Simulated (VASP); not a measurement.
# YAl15N15 (a cell with a defect) in VASP: notebook

YAl15N15 (a cell with a defect) is run at these levels: PBE; tasks: single point.

All numbers are computed with VASP 6.6.1; they aren't measurements. Logs are shortened: lines on timing, memory, paths and dates and some standing lists are left out, and cuts for length are marked.

## 1. The cell of the first run

The cell holds a defect, 31 atoms: a = 6.260 Å, b = 6.260 Å, c = 10.035 Å, α = 90.00°, β = 90.00°, γ = 120.00°.

## 2. Single point, PBE

The input, INCAR:

```
SYSTEM = YAl15N15
PREC = Accurate
ENCUT = 520
EDIFF = 1E-6
ISMEAR = -1
SIGMA = 0.01
LREAL = Auto
LASPH = .TRUE.
NELM = 120
ALGO = Normal
ISIF = 2
LWAVE = .FALSE.
LCHARG = .TRUE.
GGA = PE
LELF = .TRUE.
LVHAR = .TRUE.
NBANDS = 86
NELECT = 128.0
GGA_COMPAT = .FALSE.
```

The input, KPOINTS:

```
Automatic mesh
0
Gamma
  1 1 1
  0.25 0.25 0.25
```

The input, POSCAR:

```
YAl15N15
1.0
    6.2595139100      0.0000000600      0.0000000000
   -3.1297570100      5.4208980300      0.0000000000
    0.0000000000      0.0000000000     10.0348065900
Al Y N
15 1 15
Direct
    0.3277069765      0.1717291075      0.2132686844
    0.3640763444      0.1341733370      0.7243930349
    0.1668653818      0.3326389797      0.9958904450
    0.3290669916      0.6778070644      0.2407630858
    0.1527452453      0.8544637743      0.4974501457
    0.3787049618      0.7012863840      0.7683877044
    0.1600947923      0.8329297038      0.9911237362
    0.8221604376      0.1710764426      0.2408429080
    0.6445563650      0.3457698247      0.4976925021
    0.7976870099      0.1202754504      0.7683024013
    0.6660909527      0.3388335198      0.9910698239
    0.8273411774      0.6714721307      0.2471038159
    0.6535102643      0.8455469805      0.4841596055
    0.8458702558      0.6528486479      0.7500567084
    0.6722814808      0.8277097143      1.0074601747
    0.1132867050      0.3869082173      0.5354786813
    0.1622047986      0.3381755163      0.1862640783
    0.3289554139      0.1692693674      0.9160534304
    0.3096846303      0.1891789840      0.5368481148
    0.3285265017      0.7164822062      0.4233162804
    0.1579726478      0.8378554559      0.1801114933
    0.3371535879      0.6683108518      0.9446323569
    0.1706860883      0.7789285034      0.6857406706
    0.7830251680      0.1703138388      0.4234526059
    0.6612545960      0.3412202093      0.1799250423
    0.8316929081      0.1627296705      0.9444365385
    0.7194247292      0.3278797991      0.6859786423
    0.8215157264      0.6770062691      0.4387860354
    0.6642733939      0.8357640994      0.1897487493
    0.8309768157      0.6680601498      0.9329941655
    0.6797842256      0.8189727854      0.6827058338
```

Potentials or basis: VASP PAW PBE potentials, release 64 (Al, Y_sv, N).

The run is started by

```console
$ cat potpaw_PBE.64/Al/POTCAR potpaw_PBE.64/Y_sv/POTCAR potpaw_PBE.64/N/POTCAR > POTCAR
$ mpirun -np 1 vasp_std > vasp.out
```

OUTCAR:

```text
SYSTEM = YAl15N15
   PREC = Accurate
   ENCUT = 520
   EDIFF = 1E-6
   ISMEAR = -1
   LREAL = Auto
   LASPH = .TRUE.
   NELM = 120
   ISIF = 2
   GGA = PE
   NELECT = 128.0

 ion  position               nearest neighbor table
   1  0.328  0.172  0.213-  17 1.82  25 1.84  21 1.84   3 2.79  11 2.89   7 2.89   4 3.11   8 3.11
                            12 3.15  12 3.15   8 3.17   4 3.18   5 3.33   9 3.33
   2  0.364  0.134  0.724-  18 1.96  23 1.97  27 1.97  19 1.97   5 2.77   9 2.77   6 2.79  10 2.79
                            14 3.15  14 3.15   7 3.15  11 3.16  16 3.32
   3  0.167  0.333  0.996-  26 1.89  22 1.89  17 1.91  18 1.94   1 2.79   6 3.04  10 3.04   8 3.09
                             4 3.09  11 3.11   7 3.11  15 3.13  15 3.13   7 3.15  11 3.15
   4  0.329  0.678  0.241-  20 1.85  29 1.89  21 1.90  17 1.92  15 2.99  13 3.01   7 3.06   8 3.09
                             3 3.09   1 3.11  12 3.12  12 3.14   8 3.17   1 3.18   5 3.21  16 3.38
   5  0.153  0.854  0.497-  19 1.86  20 1.86  28 1.89  23 1.96   2 2.77  16 2.84  14 3.05  12 3.07
                             9 3.08  13 3.10  13 3.17   9 3.18   4 3.21   1 3.33  16 3.48
   6  0.379  0.701  0.768-  22 1.78  23 1.80  31 1.86  10 2.62   2 2.79  15 2.88   7 2.95  16 2.97
                             3 3.04  14 3.09  14 3.20  13 3.22
   7  0.160  0.833  0.991-  30 1.88  21 1.90  22 1.91  18 1.97   1 2.89   6 2.95  14 2.96  15 3.04
                             4 3.06  11 3.09   3 3.11  12 3.14   2 3.15   3 3.15  11 3.17  15 3.23
   8  0.822  0.171  0.241-  24 1.85  29 1.89  25 1.90  17 1.92  15 2.99  13 3.01  11 3.06   4 3.09
                             3 3.09   1 3.11  12 3.12  12 3.14   4 3.17   1 3.17   9 3.21  16 3.38
   9  0.645  0.346  0.498-  19 1.86  24 1.86  28 1.89  27 1.96   2 2.77  16 2.84  14 3.05  12 3.08
                             5 3.08  13 3.10  13 3.16   5 3.18   8 3.21   1 3.33  16 3.48
  10  0.798  0.120  0.768-  26 1.78  27 1.80  31 1.86   6 2.62   2 2.79  15 2.88  11 2.95  16 2.97
                             3 3.04  14 3.09  14 3.20  13 3.22
  11  0.666  0.339  0.991-  30 1.88  25 1.90  26 1.91  18 1.98   1 2.89  10 2.95  14 2.96  15 3.05
                             8 3.06   7 3.09   3 3.11  12 3.14   3 3.15   2 3.16   7 3.17  15 3.22
  12  0.827  0.671  0.247-  29 1.87  25 1.91  21 1.91  28 1.92  15 2.94  13 3.04   5 3.07   9 3.08
                             8 3.12   4 3.12   7 3.14  11 3.14   4 3.14   8 3.14   1 3.15   1 3.15
  13  0.654  0.846  0.484-  24 1.87  20 1.88  28 1.88  31 2.01   4 3.01   8 3.01  12 3.04   5 3.10
                             9 3.10   9 3.16   5 3.17  16 3.20  16 3.21  10 3.22   6 3.22
  14  0.846  0.653  0.750-  30 1.84  27 1.89  23 1.89  31 1.92  11 2.96   7 2.96   9 3.05   5 3.05
                             6 3.09  10 3.09   2 3.15   2 3.15  10 3.20   6 3.20  15 3.20  16 3.60
  15  0.672  0.828  0.007-  29 1.83  30 1.88  22 1.92  26 1.92  10 2.88   6 2.88  12 2.94   4 2.99
                             8 2.99   7 3.04  11 3.05   3 3.13   3 3.13  14 3.20  11 3.22   7 3.23
  16  0.113  0.387  0.535-  20 2.14  19 2.14  24 2.14  23 2.75  27 2.75   5 2.84   9 2.84   6 2.97
                            10 2.97  13 3.20  13 3.21   2 3.32   8 3.38   4 3.38   9 3.48   5 3.48
  17  0.162  0.338  0.186-   1 1.82   3 1.91   4 1.92   8 1.92
  18  0.329  0.169  0.916-   3 1.94   2 1.96   7 1.97  11 1.98
  19  0.310  0.189  0.537-   5 1.86   9 1.86   2 1.97  16 2.14
  20  0.329  0.716  0.423-   4 1.85   5 1.86  13 1.88  16 2.14
  21  0.158  0.838  0.180-   1 1.84   4 1.90   7 1.90  12 1.91
  22  0.337  0.668  0.945-   6 1.78   3 1.89   7 1.91  15 1.92
  23  0.171  0.779  0.686-   6 1.80  14 1.89   5 1.96   2 1.97  16 2.75
  24  0.783  0.170  0.423-   8 1.85   9 1.86  13 1.87  16 2.14
  25  0.661  0.341  0.180-   1 1.84  11 1.90   8 1.90  12 1.91
  26  0.832  0.163  0.944-  10 1.78   3 1.89  11 1.91  15 1.92
  27  0.719  0.328  0.686-  10 1.80  14 1.89   9 1.96   2 1.97  16 2.75
  28  0.822  0.677  0.439-  13 1.88   5 1.89   9 1.89  12 1.92
  29  0.664  0.836  0.190-  15 1.83  12 1.87   4 1.89   8 1.89
  30  0.831  0.668  0.933-  14 1.84   7 1.88  11 1.88  15 1.88
  31  0.680  0.819  0.683-   6 1.86  10 1.86  14 1.92  13 2.01

  LATTYP: Found a hexagonal cell.
 ALAT       =     6.2595139100
 C/A-ratio  =     1.6031287308

  Lattice vectors:

 A1 = (   6.2595139100,   0.0000000600,   0.0000000000)
 A2 = (  -3.1297570100,   5.4208980300,   0.0000000000)
 A3 = (   0.0000000000,   0.0000000000,  10.0348065900)

Analysis of symmetry for initial positions (statically):
=====================================================================
 Subroutine PRICEL returns:
 Original cell was already a primitive cell.

 Routine SETGRP: Setting up the symmetry group for a
 hexagonal supercell.

 Subroutine GETGRP returns: Found  1 space group operations
 (whereof  1 operations were pure point group operations)
 out of a pool of 24 trial point group operations.

The static configuration has the point symmetry C_1 .

Analysis of symmetry for dynamics (positions and initial velocities):
=====================================================================
 Subroutine PRICEL returns:
 Original cell was already a primitive cell.

 Routine SETGRP: Setting up the symmetry group for a
 hexagonal supercell.

 Subroutine GETGRP returns: Found  1 space group operations
 (whereof  1 operations were pure point group operations)
 out of a pool of 24 trial point group operations.

The dynamic configuration has the point symmetry C_1 .

 Subroutine INISYM returns: Found  1 space group operations
 (whereof  1 operations are pure point group operations),
 and found     1 'primitive' translations

----------------------------------------------------------------------------------------
[... 91 lines left out ...]
     0.159756813  0.092235641  0.000000000     1.000000000  0.000000000  0.000000000
    -0.000000002  0.184471279  0.000000000     0.000000000  1.000000000  0.000000000
     0.000000000  0.000000000  0.099653141     0.000000000  0.000000000  1.000000000

  Length of vectors
     0.184471279  0.184471279  0.099653141

  Shift w.r.t. Gamma in fractional coordinates (k-lattice)
     0.250000000  0.250000000  0.250000000

 Subroutine IBZKPT returns following result:
 ===========================================

 Found      6 irreducible k-points:

 Following reciprocal coordinates:
            Coordinates               Weight
  0.250000  0.250000  0.250000      2.000000
 -0.250000  0.500000  0.250000      2.000000
  0.500000  0.250000  0.250000      2.000000
 -0.250000 -0.250000  0.250000      2.000000
  0.250000  0.500000  0.250000      2.000000
  0.500000 -0.250000  0.250000      2.000000
   k-points           NKPTS =      6   k-points in BZ     NKDIM =      6   number of bands    NBANDS=     86
   number of dos      NEDOS =    301   number of ions     NIONS =     31
   total plane-waves  NPLWV = 184320
   dimension x,y,z NGX =    48 NGY =   48 NGZ =   80
   dimension x,y,z NGXF=    96 NGYF=   96 NGZF=  160
   ions per type =              15   1  15
   NGX,Y,Z   is equivalent  to a cutoff of  12.75, 12.75, 13.25 a.u.
   NGXF,Y,Z  is equivalent  to a cutoff of  25.50, 25.50, 26.51 a.u.
 SYSTEM =  YAl15N15
   PREC   = accura    normal or accurate (medium, high low for compatibility)
   ISTART =      0    job   : 0-new  1-cont  2-samecut
   ICHARG =      2    charge: 1-file 2-atom 10-const
   ISPIN  =      1    spin polarized calculation?
   LNONCOLLINEAR =      F non collinear calculations
   LSORBIT =      F    spin-orbit coupling
   LASPH  =      T    aspherical Exc in radial PAW
   ENCUT  =  520.0 eV  38.22 Ry    6.18 a.u.  11.64 11.64 18.66*2*pi/ulx,y,z
   NELM   =    120;   NELMIN=  2; NELMDL= -5     # of ELM steps
   EDIFF  = 0.1E-05   stopping-criterion for ELM
   LREAL  =      T    real-space projection
   EDIFFG = 0.1E-04   stopping-criterion for IOM
   NSW    =      0    number of steps for IOM
   IBRION =     -1    ionic relax: 0-MD 1-quasi-New 2-CG
   NFREE  =      0    steps in history (QN), initial steepest desc. (CG)
   ISIF   =      2    stress and relaxation
   ISYM   =      2    0-nonsym 1-usesym 2-fastsym
   POTIM  = 0.5000    time-step for ionic-motion
   TEBEG  =    0.0;   TEEND  =   0.0 temperature during run
   PSTRESS=    0.0 pullay stress
   NELECT =     128.0000    total number of electrons
   NUPDOWN=      -1.0000    fix difference up-down
   EMIN   =  10.00;   EMAX   =-10.00  energy-range for DOS
   EFERMI =   0.00;   METHOD = LEGACY
   ISMEAR =    -1;   SIGMA  =   0.01  broadening in eV -4-tet -1-fermi 0-gaus
   EFERMI_NEDOS =   21; number of points for ismear=-14 and -15
   IALGO  =     38    algorithm
   IMIX   =      4    mixing-type and parameters
     AMIX     =   0.40;   BMIX     =  1.00
     AMIX_MAG =   1.60;   BMIX_MAG =  1.00
  volume/ion in A,a.u.               =      10.98        74.12
  Fermi-wavevector in a.u.,A,eV,Ry     =   1.181511  2.232733 18.993310  1.395969
  Thomas-Fermi vector in A             =   2.317783
   LORBIT       =      0    0 simple, 1 ext, 2 COOP (PROOUT), +10 PAW based schemes
   GGA     = PE    functional components
   LHFCALC =     F    Hartree Fock is set to
   AEXX    =    0.0000 exact exchange contribution
   IVDW    =     0    specifies the selected vdW correction
   LEPSILON=     F    determine dielectric tensor
   LRPA    =     F    only Hartree local field effects (RPA)
 non-spin polarized calculation
  energy-cutoff  :      520.00
  volume of cell :      340.50
 maximum number of plane-waves:      9148
 NGX is ok and might be reduce to    48
   NGX = 23   NGY = 23   NGZ = 37

 number of electron     128.0000002 magnetization

 Free energy of the ion-electron system (eV)
  ---------------------------------------------------
  ext. energy  EPLUGINS =         0.00000000
  ---------------------------------------------------
  free energy    TOTEN  =      -248.99280209 eV

  energy without entropy =     -248.99280209  energy(sigma->0) =     -248.99280209

 E-fermi :   6.2049     XC(G=0): -10.7005

 val. band max:        5.9502063010   @ k =  -0.2500  -0.2500   0.2500
 cond. band min:       7.3227466806   @ k =   0.5000  -0.2500   0.2500
 fundamental gap:      1.3725403796
 Fermi energy:         6.2049287158

 k-point     1 :       0.2500    0.2500    0.2500
  band No.  band energies     occupation
      1     -33.9210      2.00000
      2     -14.3990      2.00000
      3     -14.3610      2.00000
      4     -14.2240      2.00000
      5      -8.8665      2.00000
      6      -8.3422      2.00000
[... 463 lines left out ...]
     75      12.1981      0.00000
     76      12.3385      0.00000
 [bands above 76 left out]

------------------------ aborting loop because EDIFF is reached ----------------------------------------

  FORCE on cell =-STRESS in cart. coord.  units (eV):
  Direction    XX          YY          ZZ          XY          YZ          ZX
  --------------------------------------------------------------------------------------
  -------------------------------------------------------------------------------------
  Total      -16.5250164    -14.8411398    -11.2456435      1.4116691     -3.2733899      5.6063402
  in kB      -77.7555909    -69.8324022    -52.9144199      6.6423633    -15.4023668     26.3796588
  external PRESSURE =     -66.8341377 kB  Pullay stress =       0.0000000 kB

 VOLUME and BASIS-vectors are now :
 -----------------------------------------------------------------------------
  energy-cutoff  :      520.00
  volume of cell :      340.50
      direct lattice vectors                 reciprocal lattice vectors
     6.259513910  0.000000060  0.000000000     0.159756813  0.092235641  0.000000000
    -3.129757010  5.420898030  0.000000000    -0.000000002  0.184471279  0.000000000
     0.000000000  0.000000000 10.034806590     0.000000000  0.000000000  0.099653141

 POSITION                                       TOTAL-FORCE (eV/Angst)
 -----------------------------------------------------------------------------------
      1.51382      0.93093      2.14011         0.166926     -0.122509      0.131736
      1.85901      0.72734      7.26914         0.046055     -0.014010     -0.188875
      0.00342      1.80320      9.99357        -0.105342      0.078891     -0.026606
     -0.06157      3.67432      2.41601         0.116930     -0.068435     -0.064453
     -1.71815      4.63196      4.99182        -0.008617      0.176527      0.069458
      0.17565      3.80160      7.71062        -0.084986     -0.084869      0.122426
[... 23 lines left out ...]
      3.11064      3.62149      9.36242         0.133388     -0.080350      0.167154
      1.69193      4.43957      6.85082         0.018016     -0.008564     -0.145858
 -----------------------------------------------------------------------------------
    total drift:                                0.013223     -0.003412     -0.003642

  FREE ENERGIE OF THE ION-ELECTRON SYSTEM (eV)
  ---------------------------------------------------
  free  energy   TOTEN  =      -248.9928020938 eV

  energy  without entropy=     -248.9928020938  energy(sigma->0) =     -248.99280209
```

Wall time 6.7 min (1 thread of Intel Xeon (Emerald Rapids), shared host); peak memory 0.51 GiB.

What came out:

```yaml
Free_energy: -248.9928 eV
Largest_force: 0.434 eV/Å
```

Forces in eV/Å, atoms in the order of the input:
```
Al   0.167 -0.123  0.132
Al   0.046 -0.014 -0.189
Al  -0.105  0.079 -0.027
Al   0.117 -0.068 -0.064
Al  -0.009  0.177  0.069
Al  -0.085 -0.085  0.122
Al  -0.113  0.078  0.010
Al   0.138 -0.090 -0.059
Al  -0.148 -0.080  0.062
Al   0.044  0.109  0.109
Al  -0.135  0.062 -0.018
Al   0.120 -0.044 -0.016
Al  -0.105  0.061  0.041
Al   0.164 -0.098 -0.039
Al  -0.081  0.034  0.025
Y   -0.379  0.169  0.128
N   -0.260  0.113 -0.002
N    0.162 -0.053 -0.063
N    0.337 -0.197 -0.063
N    0.181 -0.103  0.150
N   -0.121  0.148  0.042
N    0.147 -0.110  0.003
N   -0.100  0.277 -0.117
N    0.172 -0.048  0.157
N   -0.156  0.033  0.060
N    0.143 -0.093  0.023
N   -0.298 -0.040 -0.136
N    0.160 -0.096 -0.285
N   -0.155  0.090 -0.078
N    0.133 -0.080  0.167
N    0.018 -0.009 -0.146
```

Caveat: the k points lie up to 0.58 Å⁻¹ apart; the cell carries a net charge on a neutralising background, which shifts energy and pressure; the cell is charged against a uniform background, so pressure and absolute levels hang on convention.

[end of part 1 of 2]
